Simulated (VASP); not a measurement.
Ta4Ge3: single point with PBE

The system is Ta4Ge3.

```xyz
7
Lattice="5.1485 0.0000 0.0000 0.0000 5.1485 0.0000 0.0000 0.0000 6.3508" Properties=species:S:1:pos:R:3 pbc="T T T"
Ta    1.6105    1.6105    2.2367
Ta    3.5381    3.5381    2.2367
Ta    3.5381    1.6105    4.1141
Ta    1.6105    3.5381    4.1141
Ge    0.0000    0.0000    0.0000
Ge    0.0000    0.0000    3.1754
Ge    2.5743    2.5743    0.0000
```

The cell was generated, and may not be a known phase.

| Item | Value |
| --- | --- |
| Program | VASP 6.6.1 |
| Task | single point |
| Functional | PBE |
| Potentials or basis | VASP PAW PBE potentials, release 64 (Ta_pv, Ge_d) |
| Cutoff | 500 eV |
| k mesh | 3 × 3 × 3 |
| Occupations | gaussian, width 0.2 eV |
| Spin | no spin polarisation |

```yaml
Pressure: 0.3 GPa
Largest_force: 0.048 eV/Å
Band_gap_on_the_k_mesh: zero (bands 43 and 44 overlap by 0.19 eV)
```

Forces on the atoms (eV/Å):
```
Ta   0.034  0.034 -0.005
Ta  -0.034 -0.034 -0.005
Ta  -0.034  0.034  0.005
Ta   0.034 -0.034  0.005
Ge   0.000  0.000  0.000
Ge   0.000  0.000  0.000
Ge   0.000  0.000  0.000
```

Stress tensor (GPa, compression positive):
```
-0.01  0.00  0.00
 0.00 -0.01  0.00
 0.00  0.00  0.84
```

Levels at points of the mesh, in eV from the Fermi level:
```
           k point  band 39  band 40  band 41  band 42  band 43  band 44  band 45  band 46  band 47  band 48
(0.00, 0.00, 0.00)    -1.13    -0.72    -0.14    -0.14     0.10     0.36     0.58     0.58     1.56     1.56
```

It took 61 s on 1 thread of Intel Xeon 8481C (shared host), peak memory 0.27 GiB.

Caveat: the k points lie up to 0.41 Å⁻¹ apart; spin-orbit coupling is left out, which moves the levels of the heavy elements.
